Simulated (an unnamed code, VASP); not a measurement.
## MgBr3: VASP beside the unnamed code

```xyz
4
Lattice="5.0356 0.0000 0.0000 0.0000 5.0356 0.0000 0.0000 0.0000 4.1154" Properties=species:S:1:pos:R:3 pbc="T T T"
Mg    0.0000    0.0000    0.0000
Br    0.0000    2.5178    2.0577
Br    2.5178    0.0000    2.0577
Br    2.5178    2.5178    0.0000
```

Alike in both runs: functional PBE; k mesh 10 × 10 × 10; occupations gaussian, width 0.1 eV; no spin polarisation.

The unnamed code relaxed the structure, and its values are those at the end. VASP's run is a single point on that final structure, the one shown.

```csv
,VASP,unnamed code
version,VASP 6.6.1,unnamed code
potentials or method,"VASP PAW PBE potentials, release 64 (Mg, Br)","scalar-relativistic, plane waves, PAW"
plane-wave cutoff (eV),520,420
valence electrons in the cell,23,31
```

```tsv
	VASP	unnamed code	unnamed code less VASP
gap on the k mesh at the Fermi level (eV)	none	none	-
pressure (GPa)	0.0	0.0	+0.04
```

A gap of «none» marks a metal or a gap that the smearing closes. With one functional, cell and mesh, what is left measures potentials, basis and numerics. VASP's potentials hold 23 valence electrons a cell and the unnamed code's 31, so a difference there can come from the potentials and not from the codes.

Time and hardware:

|  | VASP | unnamed code |
| --- | --- | --- |
| wall time | not given | 86 s |
| run on | 1 core | 1 thread |
| processor | Intel Xeon 6975P-C (Granite Rapids) | Arm Neoverse V2 |
| launch command | `mpirun -np 1 vasp_std > vasp.out` | `dft run input.yaml --threads 1 --pin off --max-ram 2560MiB --backend cpu --events-out ev --progress --plain --runs-dir out` |

Each run was timed once on a host shared with other jobs, which can slow it. The unnamed code's time covers its whole relaxation, of 8 steps. The unnamed code was a development build.
